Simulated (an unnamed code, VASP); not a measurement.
YN in VASP and in the unnamed code

```
Y N
1.0
     0.00000    2.63937    2.63937
     2.63937    0.00000    2.63937
     2.63937    2.63937    0.00000
Y N
1 1
Direct
  0.00000 0.00000 0.00000
  0.75000 0.75000 0.75000
```

Alike in both runs: functional PBE; k mesh 10 × 10 × 10; occupations gaussian, width 0.02 eV; no spin polarisation.

The unnamed code relaxed the structure, and its values are those at the end. VASP's run is a single point on that final structure, the one shown.

```csv
,VASP,unnamed code
version,VASP 6.6.1,unnamed code
potentials or method,"VASP PAW PBE potentials, release 64 (Y_sv, N), cutoff 600 eV","scalar-relativistic, plane waves, PAW"
valence electrons in the cell,16,16
```

|  | VASP | unnamed code | unnamed code less VASP |
| --- | --- | --- | --- |
| gap on the k mesh at the Fermi level (eV) | 2.05 | 2.06 | +0.014 |
| least direct gap on the mesh (eV) | 2.22 | 2.22 | +0.003 |
| pressure (GPa) | -0.2 | 0.0 | +0.24 |

Run times:

- unnamed code: 18 s of wall time on 1 thread of an Intel Xeon Platinum 8375C (Ice Lake), started by `dft run input.yaml --threads 1 --pin off --max-ram 2560MiB --backend cpu --events-out ev --progress --plain --runs-dir out`.

Each time is that of a single run on a shared host, so it is rough. The unnamed code's time covers its whole relaxation, of 7 steps. The unnamed code was a development build.
